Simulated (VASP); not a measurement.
Write the native input for VASP 6.6.1 that does the following.

```
Task                   : single point
Functional             : r2SCAN
Potentials or basis    : VASP PAW PBE potentials, release 64 (K_sv, Br)
Cutoff                 : 520 eV
k mesh                 : 6 × 6 × 6
Occupations            : gaussian, width 0.01 eV
Spin                   : no spin polarisation
Dipole correction      : no
Further INCAR settings : ALGO = Normal; EDIFF = 1e-06; NBANDS = 15
```

Crystal: KBr.

```
K Br
1.0
     0.00000    3.30244    3.26545
     3.30244    0.00000    3.26545
     3.30244    3.30244    0.00000
K Br
1 1
Direct
  0.00000 0.00000 0.00000
  0.50000 0.50000 0.50000
```

This cell differs from its parent crystal: uniaxial z strain -1.1%.

One way to write it, as run:

POSCAR

```
KBr
1.0
    0.0000000000      3.3024386828      3.2654513696
    3.3024386828      0.0000000000      3.2654513696
    3.3024386828      3.3024386828      0.0000000000
K Br
1 1
Direct
    0.0000000000      0.0000000000      0.0000000000
    0.5000000000      0.5000000000      0.5000000000
```

INCAR.step1

```
SYSTEM = KBr
  ALGO = Normal
  EDIFF = 1E-4
  ENCUT = 520
  GGA = PE
  ISMEAR = 0
  LASPH = .True.
  LCHARG = .False.
  LREAL = .False.
  LWAVE = .True.
  NBANDS = 15
  NELM = 60
  PREC = Accurate
  SIGMA = 0.01
```

INCAR.step2

```
SYSTEM = KBr
  ALGO = Normal
  EDIFF = 1E-6
  ENCUT = 520
  ISIF = 2
  ISMEAR = 0
  ISTART = 1
  LASPH = .True.
  LCHARG = .False.
  LMIXTAU = .True.
  LREAL = .False.
  LWAVE = .False.
  METAGGA = R2SCAN
  NBANDS = 15
  NELM = 60
  PREC = Accurate
  SIGMA = 0.01
```

KPOINTS

```
k-points
0
Gamma
  6 6 6
  0 0 0
```

Potentials or basis: VASP PAW PBE potentials, release 64 (K_sv, Br).

Command:

```console
$ cat potpaw_PBE.64/K_sv/POTCAR potpaw_PBE.64/Br/POTCAR > POTCAR
$ cp INCAR.step1 INCAR
$ mpirun -np 1 vasp_std > vasp.out
$ cp INCAR.step2 INCAR
$ mpirun -np 1 vasp_std > vasp.out
```

Results of the run:

```
Pressure               : 0.2 GPa
Band gap on the k mesh : 5.10 eV
```

Caveat: the cell differs from its parent crystal (uniaxial z strain -1.1%); the PAW data sets were made with another functional, which shifts forces and pressure a little.

Run time: 3.6 min on 1 thread of AMD EPYC 7R43 64-Core Processor (Zen 3), with other jobs on the host, peak memory 0.19 GiB.
